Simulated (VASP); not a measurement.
# GaSe (P6_3/mmc) in VASP: further runs, part 2 of 2

VASP 6.6.1. The steps go on from the part before.

### 3 Relaxation of cell and atoms, PBE+D3(BJ)

Input file INCAR:

```
SYSTEM = GaSe
ALGO = Normal
EDIFF = 1E-7
EDIFFG = -0.005
ENCUT = 500
GGA = PE
GGA_COMPAT = .FALSE.
IBRION = 2
ISIF = 3
ISMEAR = 0
IVDW = 12
LASPH = .TRUE.
LCHARG = .FALSE.
LREAL = .FALSE.
LWAVE = .FALSE.
NELM = 120
NELMIN = 4
NSW = 80
PREC = Accurate
SIGMA = 0.01
```

Input file KPOINTS:

```
k-points
0
G
  6 6 2
  0 0 0
```

Input file POSCAR:

```
GaSe
1.0
    3.7420000000      0.0000000000      0.0000000000
   -1.8710000000      3.2406670600      0.0000000000
    0.0000000000      0.0000000000     15.9190000000
Ga Se
4 4
Direct
    0.3333333300      0.6666666700      0.1770000000
    0.6666666700      0.3333333300      0.6770000000
    0.3333333300      0.6666666700      0.3230000000
    0.6666666700      0.3333333300      0.8230000000
    0.3333333300      0.6666666700      0.6000000000
    0.6666666700      0.3333333300      0.1000000000
    0.3333333300      0.6666666700      0.9000000000
    0.6666666700      0.3333333300      0.4000000000
```

Potentials or basis: VASP PAW PBE potentials, release 64 (Ga_d, Se).

Command:

```console
$ cat potpaw_PBE.64/Ga_d/POTCAR potpaw_PBE.64/Se/POTCAR > POTCAR
$ mpirun -np 1 vasp_std > vasp.out
```

OUTCAR:

```text
SYSTEM = GaSe
   EDIFF = 1E-7
   EDIFFG = -0.005
   ENCUT = 500
   GGA = PE
   IBRION = 2
   ISIF = 3
   ISMEAR = 0
   IVDW = 12
   LASPH = .TRUE.
   LREAL = .FALSE.
   NELM = 120
   NELMIN = 4
   NSW = 80
   PREC = Accurate
 IVDW          = 12

 ion  position               nearest neighbor table
   1  0.333  0.667  0.177-   3 2.32   6 2.48   6 2.48   6 2.48
   2  0.667  0.333  0.677-   4 2.32   5 2.48   5 2.48   5 2.48
   3  0.333  0.667  0.323-   1 2.32   8 2.48   8 2.48   8 2.48
   4  0.667  0.333  0.823-   2 2.32   7 2.48   7 2.48   7 2.48
   5  0.333  0.667  0.600-   2 2.48   2 2.48   2 2.48
   6  0.667  0.333  0.100-   1 2.48   1 2.48   1 2.48
   7  0.333  0.667  0.900-   4 2.48   4 2.48   4 2.48
   8  0.667  0.333  0.400-   3 2.48   3 2.48   3 2.48

  LATTYP: Found a hexagonal cell.
 ALAT       =     3.7420000000
 C/A-ratio  =     4.2541421700

  Lattice vectors:

 A1 = (   3.7420000000,   0.0000000000,   0.0000000000)
 A2 = (  -1.8710000000,   3.2406670600,   0.0000000000)
 A3 = (   0.0000000000,   0.0000000000,  15.9190000000)

Analysis of symmetry for initial positions (statically):
=====================================================================
 Subroutine PRICEL returns:
 Original cell was already a primitive cell.

 Routine SETGRP: Setting up the symmetry group for a
 hexagonal supercell.

 Subroutine GETGRP returns: Found 24 space group operations
 (whereof 12 operations were pure point group operations)
 out of a pool of 24 trial point group operations.

The static configuration has the point symmetry D_3d.
 The point group associated with its full space group is D_6h.

Analysis of symmetry for dynamics (positions and initial velocities):
=====================================================================
 Subroutine PRICEL returns:
 Original cell was already a primitive cell.

 Routine SETGRP: Setting up the symmetry group for a
 hexagonal supercell.

 Subroutine GETGRP returns: Found 24 space group operations
 (whereof 12 operations were pure point group operations)
[... 113 lines left out ...]
   TEBEG  =    0.0;   TEEND  =   0.0 temperature during run
   PSTRESS=    0.0 pullay stress
   NELECT =      76.0000    total number of electrons
   NUPDOWN=      -1.0000    fix difference up-down
   EMIN   =  10.00;   EMAX   =-10.00  energy-range for DOS
   EFERMI =   0.00;   METHOD = LEGACY
   ISMEAR =     0;   SIGMA  =   0.01  broadening in eV -4-tet -1-fermi 0-gaus
   EFERMI_NEDOS =   21; number of points for ismear=-14 and -15
   IALGO  =     38    algorithm
   IMIX   =      4    mixing-type and parameters
     AMIX     =   0.40;   BMIX     =  1.00
     AMIX_MAG =   1.60;   BMIX_MAG =  1.00
  volume/ion in A,a.u.               =      24.13       162.84
  Fermi-wavevector in a.u.,A,eV,Ry     =   1.199853  2.267393 19.587589  1.439647
  Thomas-Fermi vector in A             =   2.335705
   LORBIT       =      0    0 simple, 1 ext, 2 COOP (PROOUT), +10 PAW based schemes
   GGA     = PE    functional components
   LHFCALC =     F    Hartree Fock is set to
   AEXX    =    0.0000 exact exchange contribution
   IVDW    =    12    specifies the selected vdW correction
   LEPSILON=     F    determine dielectric tensor
   LRPA    =     F    only Hartree local field effects (RPA)
 conjugate gradient relaxation of ions
 non-spin polarized calculation
 Gauss-broadening in eV      SIGMA  =   0.01
  energy-cutoff  :      500.00
  volume of cell :      193.04
 maximum number of plane-waves:      4932
 NGX is ok and might be reduce to    28

--------------------------------------- Ionic step        1  -------------------------------------------

 number of electron      76.0000014 magnetization

 Free energy of the ion-electron system (eV)
  ---------------------------------------------------
  ext. energy  EPLUGINS =         0.00000000
  ---------------------------------------------------
  free energy    TOTEN  =       -30.03076123 eV

  energy without entropy =      -30.03076123  energy(sigma->0) =      -30.03076123

------------------------ aborting loop because EDIFF is reached ----------------------------------------

 Edisp (eV)   -2.36874

 E8    (eV) :    -1.0412
[... 123 lines left out ...]
  FREE ENERGIE OF THE ION-ELECTRON SYSTEM (eV)
  ---------------------------------------------------
  free  energy   TOTEN  =       -32.5240273528 eV

  energy  without entropy=      -32.5240273528  energy(sigma->0) =      -32.52402735

[... ionic steps 4 to 14 ...]

--------------------------------------- Ionic step       15  -------------------------------------------

 number of electron      76.0000016 magnetization

------------------------ aborting loop because EDIFF is reached ----------------------------------------
[... 87 lines left out ...]
--------------------------------------- Ionic step       17  -------------------------------------------

 number of electron      76.0000016 magnetization

 Free energy of the ion-electron system (eV)
  ---------------------------------------------------
  ext. energy  EPLUGINS =         0.00000000
  ---------------------------------------------------
  free energy    TOTEN  =       -30.21494345 eV

  energy without entropy =      -30.21494345  energy(sigma->0) =      -30.21494345

 E-fermi :   3.4799     XC(G=0):  -9.2381

 val. band max:        3.4222158053   @ k =   0.0000   0.0000   0.0000
 cond. band min:       4.2360022411   @ k =   0.0000   0.0000   0.0000
 fundamental gap:      0.8137864358
 Fermi energy:         3.4798868600

 k-point     1 :       0.0000    0.0000    0.0000
  band No.  band energies     occupation
      1     -11.7880      2.00000
      2     -11.7877      2.00000
      3     -11.6664      2.00000
      4     -11.6664      2.00000
      5     -11.6662      2.00000
      6     -11.6662      2.00000
[... 700 lines left out ...]
  FREE ENERGIE OF THE ION-ELECTRON SYSTEM (eV)
  ---------------------------------------------------
  free  energy   TOTEN  =       -32.5335136576 eV

  energy  without entropy=      -32.5335136576  energy(sigma->0) =      -32.53351366

 reached required accuracy - stopping structural energy minimisation
```

OSZICAR:

```text
N       E                     dE             d eps       ncg     rms          rms(c)
DAV:   1     0.728552667634E+03    0.72855E+03   -0.34216E+04  1330   0.233E+03
DAV:   2     0.925346177349E+02   -0.63602E+03   -0.62010E+03  1380   0.619E+02
DAV:   3    -0.222446811328E+02   -0.11478E+03   -0.11067E+03  1555   0.182E+02
DAV:   4    -0.301987102109E+02   -0.79540E+01   -0.78830E+01  1439   0.490E+01
[... 161 lines left out ...]
DAV:   2    -0.302149722400E+02    0.74002E-04   -0.48266E-04  1718   0.238E-01    0.327E-02
DAV:   3    -0.302149452334E+02    0.27007E-04   -0.72976E-05  1912   0.638E-02    0.117E-02
DAV:   4    -0.302149434131E+02    0.18202E-05   -0.16983E-05  1440   0.280E-02    0.309E-03
DAV:   5    -0.302149434516E+02   -0.38426E-07   -0.15765E-06  1472   0.126E-02    0.139E-03
DAV:   6    -0.302149434521E+02   -0.56025E-09   -0.28409E-07  1131   0.545E-03
  17 F= -.32533514E+02 E0= -.32533514E+02  d E =-.669609E-04
```

It took 25 min on 1 thread of Oxide Virtual Turin-like, shared host; peak memory 0.32 GiB.

Results:

```yaml
Free_energy: -32.5335 eV
Relaxed_volume: 24.61 Å³/atom
Relaxed_cell: a = 3.775 Å, b = 3.775 Å, c = 15.946 Å, α = 90.00°, β = 90.00°, γ = 120.00°
Space_group_after_relaxing_to_0.1_Å: P6_3/mmc (No. 194)
Energy_gained_by_relaxing: 16.8 meV/atom
Ionic_steps: 17
Pressure_after_relaxing: 0.0 GPa
Largest_force_after_relaxing: 0.004 eV/Å
Band_gap_on_the_k_mesh: 0.81 eV
Dispersion_energy_per_atom: -0.290 eV
```

Forces in eV/Å, atoms in the order of the input:
```
Ga   0.000  0.000  0.003
Ga   0.000  0.000  0.003
Ga   0.000  0.000 -0.003
Ga   0.000  0.000 -0.003
Se   0.000  0.000 -0.004
Se   0.000  0.000 -0.004
Se   0.000  0.000  0.004
Se   0.000  0.000  0.004
```

Step by step:
| step | energy change (eV) | largest force (eV/Å) | pressure (GPa) | volume (Å³) |
| --- | --- | --- | --- | --- |
| 1 | 0.0000 | 1.2173 | 1.09 | 193.04 |
| 2 | -0.1073 | 0.3768 | 0.33 | 197.62 |
| 3 | -0.1245 | 0.0120 | 0.46 | 196.31 |
| 4 | -0.1307 | 0.0439 | -0.16 | 198.36 |
| 5 | -0.1307 | 0.0467 | -0.21 | 198.54 |
| 6 | -0.1326 | 0.0175 | -0.06 | 198.20 |
| 7 | -0.1327 | 0.0307 | 0.00 | 198.09 |
| 8 | -0.1327 | 0.0292 | 0.00 | 198.10 |
| 9 | -0.1329 | 0.0261 | -0.01 | 198.05 |
| 10 | -0.1333 | 0.0164 | -0.06 | 197.92 |
| 11 | -0.1336 | 0.0199 | -0.14 | 197.66 |
| 12 | -0.1337 | 0.0151 | -0.13 | 197.55 |
| 13 | -0.1339 | 0.0062 | -0.06 | 197.22 |
| 14 | -0.1339 | 0.0269 | 0.06 | 196.56 |
| 15 | -0.1339 | 0.0122 | 0.00 | 196.93 |
| 16 | -0.1340 | 0.0101 | 0.00 | 196.91 |
| 17 | -0.1340 | 0.0036 | -0.01 | 196.84 |

Final structure:
```cif
data_structure
_symmetry_space_group_name_H-M 'P 1'
_symmetry_Int_Tables_number 1
_cell_length_a 3.7754
_cell_length_b 3.7754
_cell_length_c 15.9462
_cell_angle_alpha 90.000
_cell_angle_beta 90.000
_cell_angle_gamma 120.000
_cell_volume 196.84
loop_
_atom_site_label
_atom_site_type_symbol
_atom_site_fract_x
_atom_site_fract_y
_atom_site_fract_z
_atom_site_occupancy
Ga1 Ga 0.33333 0.66667 0.17336 1
Ga2 Ga 0.66667 0.33333 0.67336 1
Ga3 Ga 0.33333 0.66667 0.32664 1
Ga4 Ga 0.66667 0.33333 0.82664 1
Se1 Se 0.33333 0.66667 0.59950 1
Se2 Se 0.66667 0.33333 0.09950 1
Se3 Se 0.33333 0.66667 0.90050 1
Se4 Se 0.66667 0.33333 0.40050 1
```

A k mesh can miss the band edges. Zero-point motion and thermal expansion aren't in these numbers.

### 4 Relaxation of cell and atoms, LDA

Input file INCAR:

```
SYSTEM = GaSe
PREC     = Accurate       ! precision mode
ENCUT    = 500            ! plane-wave cutoff, eV
EDIFF    = 1E-7           ! SCF threshold, eV
ISMEAR   = 0              ! smearing method
SIGMA    = 0.01           ! smearing width, eV
LREAL    = .FALSE.        ! projectors in reciprocal space
LASPH    = .TRUE.         ! aspherical terms in the spheres
NELM     = 120            ! most SCF steps
ALGO     = Normal         ! electronic algorithm
ISIF     = 3              ! what is computed and relaxed
LWAVE    = .FALSE.        ! write WAVECAR
LCHARG   = .FALSE.        ! write CHGCAR
GGA      = CA             ! functional
IBRION   = 2              ! ionic algorithm
NSW      = 80             ! ionic steps
EDIFFG   = -0.005         ! ionic threshold
GGA_COMPAT= .FALSE.      
NELMIN   = 4
```

Input file KPOINTS:

```
Automatic mesh
0
G
  6 6 2
  0 0 0
```

POSCAR is that of step 3.

Potentials or basis: VASP PAW LDA potentials, release 64 (Ga_d, Se).

Command:

```console
$ cat potpaw_LDA.64/Ga_d/POTCAR potpaw_LDA.64/Se/POTCAR > POTCAR
$ mpirun -np 1 vasp_std > vasp.out
```

It took 28 min on 1 thread of Oxide Virtual Turin-like, shared host; peak memory 0.25 GiB.

Results (log left out):

```
Free energy                           : -35.3795 eV
Relaxed volume                        : 23.55 Å³/atom
Relaxed cell                          : a = 3.718 Å, b = 3.718 Å, c = 15.732 Å, α = 90.00°, β = 90.00°, γ = 120.00°
Space group after relaxing (to 0.1 Å) : P6_3/mmc (No. 194)
Energy gained by relaxing             : 18.0 meV/atom
Ionic steps                           : 17
Pressure after relaxing               : 0.0 GPa
Band gap on the k mesh                : 0.82 eV
```

Forces in eV/Å, atoms in the order of the input:
```
Ga   0.000  0.000 -0.002
Ga   0.000  0.000 -0.002
Ga   0.000  0.000  0.002
Ga   0.000  0.000  0.002
Se   0.000  0.000 -0.003
Se   0.000  0.000 -0.003
Se   0.000  0.000  0.003
Se   0.000  0.000  0.003
```

The path:
```tsv
step	energy change (eV)	largest force (eV/Å)	pressure (GPa)	volume (Å³)
1	0.0000	1.2258	-1.61	193.04
2	-0.0839	0.5855	1.81	186.33
3	-0.1383	0.0845	0.33	188.90
4	-0.1410	0.0291	-0.06	190.06
5	-0.1411	0.0184	-0.13	190.29
6	-0.1419	0.0246	-0.04	190.06
7	-0.1419	0.0555	0.05	189.83
8	-0.1420	0.0421	0.03	189.93
9	-0.1422	0.0300	-0.04	189.96
10	-0.1423	0.0289	-0.08	189.97
11	-0.1425	0.0260	-0.06	189.85
12	-0.1431	0.0183	-0.03	189.48
13	-0.1438	0.0097	-0.02	188.73
14	-0.1429	0.0333	0.06	187.24
15	-0.1439	0.0067	0.02	188.37
16	-0.1439	0.0064	-0.01	188.43
17	-0.1439	0.0029	0.02	188.37
```

Final structure:
```
Ga Se
1.0
     3.71833    0.00000    0.00000
    -1.85916    3.22016    0.00000
     0.00000    0.00000   15.73210
Ga Se
4 4
Cartesian
  0.0000 2.1468 2.7299
  1.8592 1.0734 10.5960
  0.0000 2.1468 5.1361
  1.8592 1.0734 13.0022
  0.0000 2.1468 9.4326
  1.8592 1.0734 1.5665
  0.0000 2.1468 14.1656
  1.8592 1.0734 6.2995
```

Levels at points of the mesh, in eV from the valence-band top:
```
           k point  band 35  band 36  band 37  band 38  band 39  band 40  band 41  band 42
(0.00, 0.00, 0.00)    -1.39    -1.25    -1.25     0.00     0.82     1.85     2.02     2.18
(0.50, 0.00, 0.00)    -2.68    -2.49    -2.40    -1.99     0.87     1.04     1.62     1.78
(0.00, 0.00, 0.50)    -1.30    -1.30    -0.99    -0.99     1.52     1.52     2.09     2.09
(0.50, 0.00, 0.50)    -2.57    -2.57    -2.33    -2.33     1.21     1.21     1.44     1.44
```

A k mesh can miss the band edges. Zero-point motion and thermal expansion aren't in these numbers.

### 5 The runs side by side

```csv
level,potentials or basis,gap on the mesh (eV),pressure (GPa),relaxed volume (Å³/atom)
PBE,"VASP PAW PBE potentials, release 64 (Ga_d, Se)",1.14,0.0,27.63
PBE+D3(BJ),"VASP PAW PBE potentials, release 64 (Ga_d, Se)",0.81,0.0,24.61
LDA,"VASP PAW LDA potentials, release 64 (Ga_d, Se)",0.82,0.0,23.55
```

Alike in all rows: task relaxation of cell and atoms; no spin polarisation; cell relaxed; k mesh 6 × 6 × 2; cutoff (eV) 500; smearing gaussian 0.01 eV.

Caveats: this functional lacks dispersion, which binds layers or chains, so the pressure and a relaxed spacing across them are unreliable (at least some runs).

Absolute energies hang on the potentials; compare differences alone.
